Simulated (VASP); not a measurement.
# PtSe2 in VASP: notebook

The runs below take PtSe2 through single point, with PBEsol.

Program: VASP 6.6.1. These are calculated values, not measurements. Logs are shortened: lines on timing, memory, paths and dates and some standing lists are left out, and cuts for length are marked.

### 1 The cell of the first run

The typed cell holds 12 atoms: a = 7.255 Å, b = 3.667 Å, c = 10.077 Å, α = 90.00°, β = 90.00°, γ = 120.35°.

### 2 Single point, PBEsol

The input, INCAR:

```
SYSTEM = PtSe2
PREC = Accurate
ENCUT = 520
EDIFF = 1E-6
ISMEAR = -1
SIGMA = 0.05
LREAL = .False.
LASPH = .True.
NELM = 80
ALGO = Normal
ISIF = 2
LWAVE = .False.
LCHARG = .False.
GGA = PS
NBANDS = 56
```

The input, KPOINTS:

```
Automatic mesh
0
Gamma
  6 6 2
  0 0 0
```

The input, POSCAR:

```
PtSe2
1.0
    7.2550779410     -0.0446665497     -0.0018260400
   -1.8333427608      3.1754564497     -0.0006357347
    0.0026297698      0.0036501935     10.0767252440
Pt Se
4 8
Direct
    0.2474716184      0.5041436474      0.2490705553
    0.2515469107      0.5081507534      0.7490718210
    0.7474906153      0.5041570376      0.2490639900
    0.7515574165      0.5083061906      0.7490699130
    0.0827416516      0.8394218392      0.3952916951
    0.4162989029      0.1729707447      0.8952964371
    0.0827508744      0.8394361235      0.1028365354
    0.4162956578      0.1729565392      0.6028452402
    0.5827377054      0.8393477132      0.3952927225
    0.9162873628      0.1730421655      0.8953045076
    0.5827481943      0.8393504674      0.1028441255
    0.9162966209      0.1730673040      0.6028472178
```

Potentials or basis: VASP PAW PBE potentials, release 64 (Pt, Se).

On the command line:

```
cat potpaw_PBE.64/Pt/POTCAR potpaw_PBE.64/Se/POTCAR > POTCAR
mpirun -np 1 vasp_std > vasp.out
```

OUTCAR:

```text
SYSTEM = PtSe2
   PREC = Accurate
   ENCUT = 520
   EDIFF = 1E-6
   ISMEAR = -1
   LREAL = .False.
   LASPH = .True.
   NELM = 80
   ISIF = 2
   GGA = PS

 ion  position               nearest neighbor table
   1  0.247  0.504  0.249-   9 2.56  11 2.56   5 2.57   5 2.57   7 2.57   7 2.57
   2  0.252  0.508  0.749-  12 2.56  10 2.56   6 2.57   8 2.57   8 2.57   6 2.57
   3  0.747  0.504  0.249-   5 2.56   7 2.56  11 2.57   9 2.57  11 2.57   9 2.57
   4  0.752  0.508  0.749-   6 2.56   8 2.56  12 2.57  10 2.57  12 2.57  10 2.57
   5  0.083  0.839  0.395-   3 2.56   1 2.57   1 2.57
   6  0.416  0.173  0.895-   4 2.56   2 2.57   2 2.57
   7  0.083  0.839  0.103-   3 2.56   1 2.57   1 2.57
   8  0.416  0.173  0.603-   4 2.56   2 2.57   2 2.57
   9  0.583  0.839  0.395-   1 2.56   3 2.57   3 2.57
  10  0.916  0.173  0.895-   2 2.56   4 2.57   4 2.57
  11  0.583  0.839  0.103-   1 2.56   3 2.57   3 2.57
  12  0.916  0.173  0.603-   2 2.56   4 2.57   4 2.57

  Warning from LATTYP: Monoclinic adjustment (A1->A3, A2->A1, A3->A2)!
  LATTYP: Found a simple monoclinic cell.
 ALAT       =     3.6666973896
 B/A-ratio  =     2.7481750408
 C/A-ratio  =     1.9786786024
 COS(beta)  =    -0.5053205155

  Lattice vectors:

 A1 = (  -1.8333427608,   3.1754564497,  -0.0006357347)
 A2 = (   0.0026297698,   0.0036501935,  10.0767252440)
 A3 = (   7.2550779410,  -0.0446665497,  -0.0018260400)

Analysis of symmetry for initial positions (statically):
=====================================================================
 Subroutine PRICEL returns:
 Original cell was already a primitive cell.

 Routine SETGRP: Setting up the symmetry group for a
 simple monoclinic supercell.

 Subroutine GETGRP returns: Found  1 space group operations
 (whereof  1 operations were pure point group operations)
 out of a pool of  4 trial point group operations.

The static configuration has the point symmetry C_1 .

Analysis of symmetry for dynamics (positions and initial velocities):
=====================================================================
 Subroutine PRICEL returns:
 Original cell was already a primitive cell.

 Routine SETGRP: Setting up the symmetry group for a
 simple monoclinic supercell.

 Subroutine GETGRP returns: Found  1 space group operations
 (whereof  1 operations were pure point group operations)
 out of a pool of  4 trial point group operations.

The dynamic configuration has the point symmetry C_1 .

 Subroutine INISYM returns: Found  1 space group operations
 (whereof  1 operations are pure point group operations),
 and found     1 'primitive' translations

----------------------------------------------------------------------------------------

                                     Primitive cell

  volume of cell :     231.3243

  direct lattice vectors                    reciprocal lattice vectors
     7.255077941 -0.044666550 -0.001826040     0.138326158  0.079862288 -0.000065029
    -1.833342761  3.175456450 -0.000635735     0.001945692  0.316038674 -0.000114990
     0.002629770  0.003650194 10.076725244     0.000025189  0.000034411  0.099238570

  length of vectors
     7.255215666  3.666697390 10.076726248     0.159725124  0.316044685  0.099238580

  position of ions in fractional coordinates (direct lattice)
     0.247471618  0.504143647  0.249070555
     0.251546911  0.508150753  0.749071821
     0.747490615  0.504157038  0.249063990
     0.751557416  0.508306191  0.749069913
     0.082741652  0.839421839  0.395291695
     0.416298903  0.172970745  0.895296437
     0.082750874  0.839436124  0.102836535
     0.416295658  0.172956539  0.602845240
     0.582737705  0.839347713  0.395292723
     0.916287363  0.173042166  0.895304508
     0.582748194  0.839350467  0.102844125
     0.916296621  0.173067304  0.602847218

  ion indices of the primitive-cell ions
   primitive index   ion index
                 1           1
                 2           2
                 3           3
                 4           4
                 5           5
                 6           6
                 7           7
                 8           8
                 9           9
                10          10
                11          11
                12          12

----------------------------------------------------------------------------------------

 KPOINTS: Automatic mesh

Automatic generation of k-mesh.
 Grid dimensions read from file:
 generate k-points for:    6    6    2

 Generating k-lattice:

  Cartesian coordinates                     Fractional coordinates (reciprocal lattice)
     0.023054360  0.013310381 -0.000010838     0.166666667 -0.000000000  0.000000000
     0.000324282  0.052673112 -0.000019165    -0.000000000  0.166666667  0.000000000
     0.000012595  0.000017205  0.049619285    -0.000000000  0.000000000  0.500000000

  Length of vectors
     0.026620854  0.052674114  0.049619290

  Shift w.r.t. Gamma in fractional coordinates (k-lattice)
     0.000000000  0.000000000  0.000000000

 Subroutine IBZKPT returns following result:
 ===========================================

 Found     40 irreducible k-points:

 Following reciprocal coordinates:
            Coordinates               Weight
  0.000000  0.000000  0.000000      1.000000
  0.166667 -0.000000 -0.000000      2.000000
  0.333333 -0.000000 -0.000000      2.000000
  0.500000 -0.000000 -0.000000      1.000000
 -0.000000  0.166667 -0.000000      2.000000
  0.166667  0.166667 -0.000000      2.000000
[... 16 lines left out ...]
  0.333333  0.000000  0.500000      2.000000
  0.500000  0.000000  0.500000      1.000000
 [... further k-points ...]
   k-points           NKPTS =     40   k-points in BZ     NKDIM =     40   number of bands    NBANDS=     56
   number of dos      NEDOS =    301   number of ions     NIONS =     12
   total plane-waves  NPLWV = 120960
   dimension x,y,z NGX =    54 NGY =   28 NGZ =   80
   dimension x,y,z NGXF=   108 NGYF=   56 NGZF=  160
   ions per type =               4   8
   NGX,Y,Z   is equivalent  to a cutoff of  12.37, 12.70, 13.20 a.u.
   NGXF,Y,Z  is equivalent  to a cutoff of  24.75, 25.39, 26.40 a.u.
 SYSTEM =  PtSe2
   PREC   = accura    normal or accurate (medium, high low for compatibility)
   ISTART =      0    job   : 0-new  1-cont  2-samecut
   ICHARG =      2    charge: 1-file 2-atom 10-const
   ISPIN  =      1    spin polarized calculation?
   LNONCOLLINEAR =      F non collinear calculations
   LSORBIT =      F    spin-orbit coupling
   LASPH  =      T    aspherical Exc in radial PAW
   ENCUT  =  520.0 eV  38.22 Ry    6.18 a.u.  13.49  6.82 18.74*2*pi/ulx,y,z
   NELM   =     80;   NELMIN=  2; NELMDL= -5     # of ELM steps
   EDIFF  = 0.1E-05   stopping-criterion for ELM
   LREAL  =      F    real-space projection
   EDIFFG = 0.1E-04   stopping-criterion for IOM
   NSW    =      0    number of steps for IOM
   IBRION =     -1    ionic relax: 0-MD 1-quasi-New 2-CG
   NFREE  =      0    steps in history (QN), initial steepest desc. (CG)
   ISIF   =      2    stress and relaxation
   ISYM   =      2    0-nonsym 1-usesym 2-fastsym
   POTIM  = 0.5000    time-step for ionic-motion
   TEBEG  =    0.0;   TEEND  =   0.0 temperature during run
   PSTRESS=    0.0 pullay stress
   NELECT =      88.0000    total number of electrons
   NUPDOWN=      -1.0000    fix difference up-down
   EMIN   =  10.00;   EMAX   =-10.00  energy-range for DOS
   EFERMI =   0.00;   METHOD = LEGACY
   ISMEAR =    -1;   SIGMA  =   0.05  broadening in eV -4-tet -1-fermi 0-gaus
   EFERMI_NEDOS =   21; number of points for ismear=-14 and -15
   IALGO  =     38    algorithm
   IMIX   =      4    mixing-type and parameters
     AMIX     =   0.40;   BMIX     =  1.00
     AMIX_MAG =   1.60;   BMIX_MAG =  1.00
  volume/ion in A,a.u.               =      19.28       130.09
  Fermi-wavevector in a.u.,A,eV,Ry     =   1.186211  2.241614 19.144711  1.407097
  Thomas-Fermi vector in A             =   2.322389
   LORBIT       =      0    0 simple, 1 ext, 2 COOP (PROOUT), +10 PAW based schemes
   GGA     = PS    functional components
   LHFCALC =     F    Hartree Fock is set to
   AEXX    =    0.0000 exact exchange contribution
   IVDW    =     0    specifies the selected vdW correction
   LEPSILON=     F    determine dielectric tensor
   LRPA    =     F    only Hartree local field effects (RPA)
 non-spin polarized calculation
  energy-cutoff  :      520.00
  volume of cell :      231.32
 maximum number of plane-waves:      6262
 NGX is ok and might be reduce to    54

 number of electron      88.0000007 magnetization

 Free energy of the ion-electron system (eV)
  ---------------------------------------------------
  ext. energy  EPLUGINS =         0.00000000
  ---------------------------------------------------
  free energy    TOTEN  =       -59.58407062 eV

  energy without entropy =      -59.55203694  energy(sigma->0) =      -59.56805378

 E-fermi :   6.7021     XC(G=0): -11.1857

 val. band max:        6.6794770362   @ k =   0.5000  -0.0000  -0.0000
 cond. band min:       6.7229442140   @ k =  -0.1667   0.1667  -0.0000
 fundamental gap:      0.0434671778
 Fermi energy:         6.7021326649

 k-point     1 :       0.0000    0.0000    0.0000
  band No.  band energies     occupation
      1      -9.1583      2.00000
      2      -8.0393      2.00000
      3      -7.7890      2.00000
      4      -7.5987      2.00000
      5      -7.1382      2.00000
      6      -6.8128      2.00000
[... 1405 lines left out ...]
     55      11.2637      0.00000
     56      11.2637      0.00000

 [... further k-points ...]

------------------------ aborting loop because EDIFF is reached ----------------------------------------

  FORCE on cell =-STRESS in cart. coord.  units (eV):
  Direction    XX          YY          ZZ          XY          YZ          ZX
  --------------------------------------------------------------------------------------
  -------------------------------------------------------------------------------------
  Total        0.1402533      0.1056233      0.1132607      0.0135325     -0.0011581     -0.0003643
  in kB        0.9714099      0.7315584      0.7844560      0.0937276     -0.0080208     -0.0025235
  external PRESSURE =       0.8291414 kB  Pullay stress =       0.0000000 kB

 VOLUME and BASIS-vectors are now :
 -----------------------------------------------------------------------------
  energy-cutoff  :      520.00
  volume of cell :      231.32
      direct lattice vectors                 reciprocal lattice vectors
     7.255077941 -0.044666550 -0.001826040     0.138326158  0.079862288 -0.000065029
    -1.833342761  3.175456450 -0.000635735     0.001945692  0.316038674 -0.000114990
     0.002629770  0.003650194 10.076725244     0.000025189  0.000034411  0.099238570

 POSITION                                       TOTAL-FORCE (eV/Angst)
 -----------------------------------------------------------------------------------
      0.87181      1.59074      2.50904        -0.000559     -0.000527     -0.000273
      0.89535      1.60511      7.54741         0.000696      0.001434      0.000015
      4.49946      1.56845      2.50806        -0.000677     -0.001419      0.000313
      4.52268      1.58327      7.54648         0.000643      0.001100      0.000146
     -0.93761      2.66329      3.98256         0.000929      0.000477      0.012721
      2.70552      0.53393      9.02079        -0.000971     -0.000759      0.012323
     -0.93834      2.66227      1.03557         0.000915      0.000489     -0.012310
      2.70475      0.53282      6.07384        -0.000837     -0.000556     -0.012401
      2.69003      2.64073      3.98166         0.000613      0.001147      0.012480
      6.33285      0.51183      9.01995        -0.000491     -0.001125      0.011993
      2.68934      2.63967      1.03473         0.000370      0.001086     -0.012513
      6.33210      0.51084      6.07294        -0.000632     -0.001347     -0.012495
 -----------------------------------------------------------------------------------
    total drift:                               -0.000004     -0.000098      0.000431

  FREE ENERGIE OF THE ION-ELECTRON SYSTEM (eV)
  ---------------------------------------------------
  free  energy   TOTEN  =       -59.5840706221 eV

  energy  without entropy=      -59.5520369361  energy(sigma->0) =      -59.56805378
```

It took 11 min on 1 thread of Intel Xeon Platinum 8259CL at 2.50GHz (Skylake/Cascade Lake), shared host; peak memory 0.58 GiB.

What came out:

```
Free energy            : -59.5841 eV
Pressure               : 0.1 GPa
Largest force          : 0.013 eV/Å
Band gap on the k mesh : zero (bands 44 and 45 overlap by 0.56 eV)
```

Forces on the atoms (eV/Å):
```
Pt  -0.001 -0.001  0.000
Pt   0.001  0.001  0.000
Pt  -0.001 -0.001  0.000
Pt   0.001  0.001  0.000
Se   0.001  0.000  0.013
Se  -0.001 -0.001  0.012
Se   0.001  0.000 -0.012
Se  -0.001 -0.001 -0.012
Se   0.001  0.001  0.012
Se   0.000 -0.001  0.012
Se   0.000  0.001 -0.013
Se  -0.001 -0.001 -0.012
```

Caveat: the PAW data sets were made with another functional, which shifts forces and pressure a little; spin-orbit coupling is left out, which moves the levels of the heavy elements.

### 3 Single point, PBEsol

The input, INCAR:

```
PREC = Accurate
ENCUT = 520
EDIFF = 1E-6
ISMEAR = -1
SIGMA = 0.03
LREAL = F
LASPH = T
NELM = 100
ALGO = Normal
ISIF = 2
LWAVE = F
LCHARG = F
GGA = PS
NBANDS = 31
```

The input, KPOINTS:

```
regular mesh
0
Gamma
  9 9 2
```

The input, POSCAR:

```
PtSe2
1.0
    3.5848091356      0.0000000036      0.0000000000
   -1.7924045709      3.1045357773      0.0000000000
    0.0000000000      0.0000000000     11.0519823424
Pt Se
2 4
Direct
    0.6666666667      0.3333333333      0.2499892201
    0.3333333333      0.6666666667      0.7500107799
    0.3333333333      0.6666666667      0.3840659750
    0.6666666667      0.3333333333      0.8841040025
    0.3333333333      0.6666666667      0.1158959975
    0.6666666667      0.3333333333      0.6159340250
```

Potentials or basis: VASP PAW PBE potentials, release 64 (Pt, Se).

On the command line:

```
cat potpaw_PBE.64/Pt/POTCAR potpaw_PBE.64/Se/POTCAR > POTCAR
mpirun -np 1 vasp_std > vasp.out
```

It took 89 s on 1 thread of Intel Xeon Platinum 8259CL at 2.50GHz (Skylake/Cascade Lake), shared host; peak memory 0.28 GiB.

Results (log left out):

- Free energy: -29.4478 eV
- Pressure: 0.1 GPa
- Largest force: 0.020 eV/Å
- Band gap on the k mesh: zero (bands 22 and 23 overlap by 1.09 eV)

Forces on the atoms (eV/Å):
```
Pt   0.000  0.000  0.000
Pt   0.000  0.000  0.000
Se   0.000  0.000  0.020
Se   0.000  0.000  0.019
Se   0.000  0.000 -0.019
Se   0.000  0.000 -0.020
```

Levels at points of the mesh, in eV from the Fermi level:
| k point | band 18 | band 19 | band 20 | band 21 | band 22 | band 23 | band 24 | band 25 | band 26 | band 27 |
| --- | --- | --- | --- | --- | --- | --- | --- | --- | --- | --- |
| (0.00, 0.00, 0.00) | 0.24 | 0.24 | 0.33 | 0.33 | 0.47 | 0.58 | 0.58 | 0.97 | 0.97 | 2.52 |
| (0.00, 0.00, 0.50) | -0.96 | 0.25 | 0.25 | 0.25 | 0.25 | 0.80 | 0.80 | 0.80 | 0.80 | 3.18 |

Caveat: the PAW data sets were made with another functional, which shifts forces and pressure a little; spin-orbit coupling is left out, which moves the levels of the heavy elements.

The gap in the log of VASP goes by the Fermi energy; the results here count the filled bands.